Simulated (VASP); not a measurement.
Crystal: CO2.

```
C O
1.0
     5.89764    0.00000    0.00000
     0.00000    5.89764    0.00000
     0.00000    0.00000    5.89764
C O
4 8
Cartesian
  0.0000 0.0000 0.0000
  2.9488 0.0000 2.9488
  2.9488 2.9488 0.0000
  0.0000 2.9488 2.9488
  0.6835 0.6835 0.6835
  2.2653 5.2142 3.6323
  3.6323 2.2653 5.2142
  5.2142 3.6323 2.2653
  5.2142 5.2142 5.2142
  3.6323 0.6835 2.2653
  2.2653 3.6323 0.6835
  0.6835 2.2653 3.6323
```

```yaml
Program: VASP 6.6.1
Task: relaxation of the atoms
Functional: PBE
Dispersion: D3(BJ)
Potentials_or_basis: VASP PAW PBE potentials, release 64 (C, O)
Cutoff: 520 eV
k_mesh: 4 × 4 × 4
Occupations: gaussian, width 0.02 eV
Spin: no spin polarisation
```

At the start: pressure -2.6 GPa; volume 17.09 Å³/atom.

How do energy, volume and symmetry change on relaxing?

Over 3 steps the energy falls by 2.3 meV/atom at a fixed cell; space group Pa-3 (No. 205, to 0.1 Å) before and after.

The path:
```
step  energy change (eV)  largest force (eV/Å)  pressure (GPa)
   1              0.0000                0.8264           -2.65
   2              0.4140                3.6260            7.86
   3             -0.0277                0.0026           -0.64
```

Final structure:
```
CELL_PARAMETERS angstrom
5.89764 0.00000 0.00000
0.00000 5.89764 0.00000
0.00000 0.00000 5.89764
ATOMIC_POSITIONS crystal
C 0.00000 0.00000 0.00000
C 0.50000 0.00000 0.50000
C 0.50000 0.50000 0.00000
C 0.00000 0.50000 0.50000
O 0.11508 0.11508 0.11508
O 0.38492 0.88492 0.61508
O 0.61508 0.38492 0.88492
O 0.88492 0.61508 0.38492
O 0.88492 0.88492 0.88492
O 0.61508 0.11508 0.38492
O 0.38492 0.61508 0.11508
O 0.11508 0.38492 0.61508
```

Cost: the PBE+D3(BJ) relaxation behind this (12 atoms in its input) needed 6.6 min of wall time on one MPI rank of virtual AMD Turin. Launch command: `mpirun -np 1 vasp_std > vasp.out`. The host was shared, so the time is rough.
